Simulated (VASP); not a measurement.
KI:

```
K I
1.0
     0.00000    3.52455    3.52455
     3.52455    0.00000    3.52455
     3.52455    3.52455    0.00000
K I
1 1
Direct
  0.00000 0.00000 0.00000
  0.50000 0.50000 0.50000
```

Program: VASP 6.6.1. Alike in all runs: no spin polarisation; cell as given; k mesh 8 × 8 × 8; cutoff (eV) 520; smearing fermi-dirac 0.01 eV.

Task: Order these runs on this cell by their band gap on the k mesh, lowest first.
A. level PBE; potentials or basis VASP PAW PBE potentials, release 64 (K_sv, I)
B. level r2SCAN; potentials or basis VASP PAW PBE potentials, release 64 (K_sv, I)
C. level LDA; potentials or basis VASP PAW LDA potentials, release 64 (K_sv, I)

Result: C (3.63 eV), A (3.98 eV), B (4.63 eV).

Caveats: spin-orbit coupling is left out, which moves the levels of the heavy elements.

A k mesh can miss the band edges.

Time and hardware: 3 timed runs behind this (inputs of 2 atoms) took 38 s to 2.6 min of wall time each, on one MPI rank of Intel Xeon Platinum 8488C (Sapphire Rapids). The hosts were shared with other jobs, which can slow a run.
